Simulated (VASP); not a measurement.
# Ag (I4/mmm) in VASP: single point with PBE

Aim: the single point of Ag with PBE.

All numbers are computed with VASP 6.6.1; they aren't measurements. Logs are shortened: lines on timing, memory, paths and dates and some standing lists are left out, and cuts for length are marked.

### Step 1. The cell of the first run

It takes space group I4/mmm (No. 139, tetragonal). The conventional cell has a = 3.437 Å, b = 3.437 Å, c = 3.049 Å, α = 90.00°, β = 90.00°, γ = 90.00°. Within 3.8 Å of Ag (site symmetry 4/mmm) lie 14 Ag at 2.87 to 3.44 Å.

### Step 2. Single point, PBE

The input, INCAR:

```
PREC     = Accurate       # precision mode
ENCUT    = 520            # plane-wave cutoff, eV
EDIFF    = 1E-6           # SCF threshold, eV
ISMEAR   = 0              # smearing method
SIGMA    = 0.1            # smearing width, eV
LREAL    = F              # projectors in reciprocal space
LASPH    = T              # aspherical terms in the spheres
NELM     = 80             # most SCF steps
ALGO     = Fast           # electronic algorithm
ISIF     = 2              # what is computed and relaxed
LWAVE    = F              # write WAVECAR
LCHARG   = F              # write CHGCAR
GGA      = PE             # functional
NBANDS   = 12             # bands
```

The input, KPOINTS:

```
Automatic mesh
0
Gamma
  18 18 18
```

The input, POSCAR:

```
Ag
1.0
   -1.7185392816      1.7185392816      1.5245604201
    1.7185392816     -1.7185392816      1.5245604201
    1.7185392816      1.7185392816     -1.5245604201
Ag
1
Direct
    0.0000000000      0.0000000000      0.0000000000
```

Potentials or basis: VASP PAW PBE potentials, release 64 (Ag).

Started as:

```
cat potpaw_PBE.64/Ag/POTCAR > POTCAR
mpirun -np 1 vasp_std > vasp.out
```

OUTCAR:

```text
PREC = Accurate
   ENCUT = 520
   EDIFF = 1E-6
   ISMEAR = 0
   LREAL = F
   LASPH = T
   NELM = 80
   ISIF = 2
   GGA = PE

 ion  position               nearest neighbor table
   1  0.000  0.000  0.000-

  LATTYP: Found a body centered tetragonal cell.
 ALAT       =     3.4370785632
 C/A-ratio  =     0.8871257331

  Lattice vectors:

 A1 = (  -1.7185392816,   1.7185392816,   1.5245604201)
 A2 = (   1.7185392816,  -1.7185392816,   1.5245604201)
 A3 = (   1.7185392816,   1.7185392816,  -1.5245604201)

Analysis of symmetry for initial positions (statically):
=====================================================================
 Subroutine PRICEL returns:
 Original cell was already a primitive cell.

 Routine SETGRP: Setting up the symmetry group for a
 body centered tetragonal supercell.

 Subroutine GETGRP returns: Found 16 space group operations
 (whereof 16 operations were pure point group operations)
 out of a pool of 16 trial point group operations.

The static configuration has the point symmetry D_4h.

Analysis of symmetry for dynamics (positions and initial velocities):
=====================================================================
 Subroutine PRICEL returns:
 Original cell was already a primitive cell.

 Routine SETGRP: Setting up the symmetry group for a
 body centered tetragonal supercell.

 Subroutine GETGRP returns: Found 16 space group operations
 (whereof 16 operations were pure point group operations)
 out of a pool of 16 trial point group operations.

The dynamic configuration has the point symmetry D_4h.

 Subroutine INISYM returns: Found 16 space group operations
 (whereof 16 operations are pure point group operations),
 and found     1 'primitive' translations

----------------------------------------------------------------------------------------

                                     Primitive cell

  volume of cell :      18.0104

  direct lattice vectors                    reciprocal lattice vectors
    -1.718539282  1.718539282  1.524560420     0.000000000  0.290944761  0.327963388
     1.718539282 -1.718539282  1.524560420     0.290944761  0.000000000  0.327963388
     1.718539282  1.718539282 -1.524560420     0.290944761  0.290944761  0.000000000

  length of vectors
     2.868978738  2.868978738  2.868978738     0.438416283  0.438416283  0.411458026

  position of ions in fractional coordinates (direct lattice)
     0.000000000  0.000000000  0.000000000
[... 76 lines left out ...]
   EDIFF  = 0.1E-05   stopping-criterion for ELM
   LREAL  =      F    real-space projection
[... 7 lines left out ...]
   TEBEG  =    0.0;   TEEND  =   0.0 temperature during run
   PSTRESS=    0.0 pullay stress
   NELECT =      11.0000    total number of electrons
   NUPDOWN=      -1.0000    fix difference up-down
   EMIN   =  10.00;   EMAX   =-10.00  energy-range for DOS
   EFERMI =   0.00;   METHOD = LEGACY
   ISMEAR =     0;   SIGMA  =   0.10  broadening in eV -4-tet -1-fermi 0-gaus
   EFERMI_NEDOS =   21; number of points for ismear=-14 and -15
   IALGO  =     68    algorithm
   IMIX   =      4    mixing-type and parameters
     AMIX     =   0.40;   BMIX     =  1.00
     AMIX_MAG =   1.60;   BMIX_MAG =  1.00
  volume/ion in A,a.u.               =      18.01       121.54
  Fermi-wavevector in a.u.,A,eV,Ry     =   1.388986  2.624803 26.249477  1.929282
  Thomas-Fermi vector in A             =   2.513060
   LORBIT       =      0    0 simple, 1 ext, 2 COOP (PROOUT), +10 PAW based schemes
   GGA     = PE    functional components
   LHFCALC =     F    Hartree Fock is set to
   AEXX    =    0.0000 exact exchange contribution
   IVDW    =     0    specifies the selected vdW correction
   LEPSILON=     F    determine dielectric tensor
   LRPA    =     F    only Hartree local field effects (RPA)
 non-spin polarized calculation
 RMM-DIIS sequential band-by-band and
 Gauss-broadening in eV      SIGMA  =   0.10
  energy-cutoff  :      520.00
  volume of cell :       18.01
 maximum number of plane-waves:       513
 NGX is ok and might be reduce to    24
   NGX = 11   NGY = 11   NGZ = 11

 number of electron      11.0000000 magnetization

 Free energy of the ion-electron system (eV)
  ---------------------------------------------------
  ext. energy  EPLUGINS =         0.00000000
  ---------------------------------------------------
  free energy    TOTEN  =        -2.68696243 eV

  energy without entropy =       -2.68562113  energy(sigma->0) =       -2.68629178

 E-fermi :   7.7246     XC(G=0): -11.8828

 val. band max:        7.7179180999   @ k =   0.5000   0.1111   0.0556
 cond. band min:       7.7352763715   @ k =  -0.2778  -0.2778   0.2222
 fundamental gap:      0.0173582716
 Fermi energy:         7.7246456379

 k-point     1 :       0.0000    0.0000    0.0000
  band No.  band energies     occupation
      1       0.3239      2.00000
      2       2.6567      2.00000
      3       3.2019      2.00000
      4       3.2019      2.00000
      5       3.7919      2.00000
      6       4.4154      2.00000
      7      24.6214      0.00000
      8      24.6214      0.00000
      9      27.0781      0.00000
     10      30.3122      0.00000
     11      30.3122      0.00000
     12      30.8323      0.00000
[... 331 lines left out ...]
 k-point    24 :      -0.2222    0.0556    0.0000
  band No.  band energies     occupation
      1       1.4501      2.00000
      2       2.6178      2.00000
      3       3.1519      2.00000
      4       3.6665      2.00000
      5       3.9160      2.00000
      6       4.2721      2.00000
      7      22.4187      0.00000
      8      22.6734      0.00000
      9      24.7519      0.00000
     10      26.4561      0.00000
     11      28.8540      0.00000
     12      30.0045      0.00000

 [... further k-points ...]

------------------------ aborting loop because EDIFF is reached ----------------------------------------

  FORCE on cell =-STRESS in cart. coord.  units (eV):
  Direction    XX          YY          ZZ          XY          YZ          ZX
  --------------------------------------------------------------------------------------
  -------------------------------------------------------------------------------------
  Total       -0.0090118     -0.0090118      0.0040406      0.0000000     -0.0000000      0.0000000
  in kB       -0.8016747     -0.8016747      0.3594440      0.0000000     -0.0000000      0.0000000
  external PRESSURE =      -0.4146352 kB  Pullay stress =       0.0000000 kB

 VOLUME and BASIS-vectors are now :
 -----------------------------------------------------------------------------
  energy-cutoff  :      520.00
  volume of cell :       18.01
      direct lattice vectors                 reciprocal lattice vectors
    -1.718539282  1.718539282  1.524560420     0.000000000  0.290944761  0.327963388
     1.718539282 -1.718539282  1.524560420     0.290944761  0.000000000  0.327963388
     1.718539282  1.718539282 -1.524560420     0.290944761  0.290944761  0.000000000

 POSITION                                       TOTAL-FORCE (eV/Angst)
 -----------------------------------------------------------------------------------
      0.00000      0.00000      0.00000         0.000000      0.000000     -0.000000
 -----------------------------------------------------------------------------------
    total drift:                               -0.000000      0.000000      0.000000

  FREE ENERGIE OF THE ION-ELECTRON SYSTEM (eV)
  ---------------------------------------------------
  free  energy   TOTEN  =        -2.6869624304 eV

  energy  without entropy=       -2.6856211263  energy(sigma->0) =       -2.68629178
```

stdout:

```text
POSCAR found type information on POSCAR Ag
 POSCAR found :  1 types and       1 ions
 scaLAPACK will be used
 LDA part: xc-table for (Slater+PW92), standard interpolation
 POSCAR, INCAR and KPOINTS ok, starting setup
 FFT: planning ... GRIDC
 FFT: planning ... GRID_SOFT
 FFT: planning ... GRID
 WAVECAR not read
 entering main loop
```

It took 50 s on 1 thread of AMD EPYC 9R45 (Zen 5), shared host; peak memory 0.19 GiB.

What came out:

```
Free energy            : -2.6870 eV
Pressure               : 0.0 GPa
Band gap on the k mesh : zero (an odd number of electrons rules out a gap without spin polarisation)
```
